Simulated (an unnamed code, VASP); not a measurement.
One calculation of ZrTeSe, two programs

```xyz
3
Lattice="3.8274 0.0000 0.0000 -1.9137 3.3147 0.0000 0.0000 0.0000 31.6293" Properties=species:S:1:pos:R:3 pbc="T T T"
Zr    0.0000    2.2098    9.1307
Se    1.9137    1.1049   10.6860
Te    1.9137    1.1049    7.1833
```

Alike in both runs: task single point; functional PBE; k mesh 12 × 12 × 1; no spin polarisation.

```csv
,VASP,unnamed code
version,VASP 6.6.1,unnamed code
potentials or method,"VASP PAW PBE potentials, release 64 (Zr_sv, Se, Te)","plane waves, PAW"
plane-wave cutoff (eV),520,420
occupations,"gaussian, width 0.01 eV",fixed
valence electrons in the cell,24,44
```

The unnamed code gave:

- gap on the k mesh at the Fermi level (eV): 0.49
- rms of the force components (eV/Å): 0.082

Problem. Which values does VASP return?

Solution. gap on the k mesh at the Fermi level (eV): 0.49; rms of the force components (eV/Å): 0.089.

Atom by atom the forces differ by 0.009 eV/Å (rms over components). VASP's potentials hold 24 valence electrons a cell and the unnamed code's 44, so a difference there can come from the potentials and not from the codes.

Neither program's run includes spin-orbit coupling.

Time and hardware:

|  | VASP | unnamed code |
| --- | --- | --- |
| wall time | not given | 15 s |
| run on | 1 core | 2 threads |
| processor | Intel Xeon Platinum 8259CL (Skylake/Cascade Lake) | Arm Neoverse V1 |
| launch command | `mpirun -np 1 vasp_std > vasp.out` | `dft run input.yaml --threads 2 --pin off --max-ram 2764MiB --backend cpu --events-out ev --progress --plain --runs-dir out` |

Each run was timed once on a shared host, so it is rough. A run may also have computed things that aren't shown. The unnamed code was a development build. These times show the scale of the cost.
